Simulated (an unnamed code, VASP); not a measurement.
## Re: VASP beside the unnamed code

```
CELL_PARAMETERS angstrom
0.00000 1.98490 1.98490
1.98490 0.00000 1.98490
1.98490 1.98490 0.00000
ATOMIC_POSITIONS crystal
Re 0.00000 0.00000 0.00000
```

Alike in both runs: task single point; functional r2SCAN; k mesh 18 × 18 × 18; occupations gaussian, width 0.1 eV; no spin polarisation.

```csv
,VASP,unnamed code
version,VASP 6.6.1,unnamed code
potentials or method,"VASP PAW PBE potentials, release 64 (Re)","scalar-relativistic, plane waves, PAW"
plane-wave cutoff (eV),520,500
valence electrons in the cell,7,15
```

```csv
,VASP,unnamed code,unnamed code less VASP
gap on the k mesh at the Fermi level (eV),none,none,-
pressure (GPa),-20.2,-19.8,+0.36
```

VASP's potentials were made for PBE, not for r2SCAN. A gap of «none» marks a metal or a gap that the smearing closes. VASP's potentials hold 7 valence electrons a cell and the unnamed code's 15, so a difference there can come from the potentials and not from the codes.

Spin-orbit coupling is off throughout.

Time and hardware:

- unnamed code: 5.6 s of wall time on 1 thread of an Arm Neoverse V2, started by `dft run input.yaml --threads 1 --pin off --max-ram 2560MiB --backend cpu --events-out ev --progress --plain --runs-dir out`.

Each run was timed once on a host shared with other jobs, which can slow it. A time includes anything else that the run computed. The unnamed code was a development build.
